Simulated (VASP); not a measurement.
Runs of VASP 6.6.1 on CaS. The structure is that of space group Fm-3m (No. 225), or close to it. The cells are those of the table. 

| cell | gap on the mesh (eV) | pressure (GPa) |
| --- | --- | --- |
| a = 4.047 Å, angles 60.0°, 2 atoms | 2.18 | (c) |
| a = 3.939 Å, angles 60.0°, 2 atoms | 1.97 | 0.0 |
| a = 3.994 Å, angles 60.0°, 2 atoms | 2.08 | (b) |
| a = 4.074 Å, angles 60.0°, 2 atoms | (a) | -5.5 |
| a = 4.099 Å, angles 60.0°, 2 atoms | 2.26 | -6.3 |

Alike in all rows: task single point; level LDA; potentials or basis VASP PAW LDA potentials, release 64 (Ca_sv, S); no spin polarisation; k mesh 8 × 8 × 8; cutoff (eV) 500; smearing fermi-dirac 0.05 eV.

Fill in the values left out.

(a) 2.22; (b) -2.6; (c) -4.6.

Caveats: the cell stands under tension (at least some runs).

A k mesh can miss the band edges.

Cost: 5 timed runs behind this (LDA single point; inputs of 2 atoms) needed 21 to 25 s of wall time each (median 24 s), on one MPI rank of Intel Xeon 8259CL. Launch command: `mpirun -np 1 vasp_std > vasp.out`. The hosts were shared with other jobs, which can slow a run.
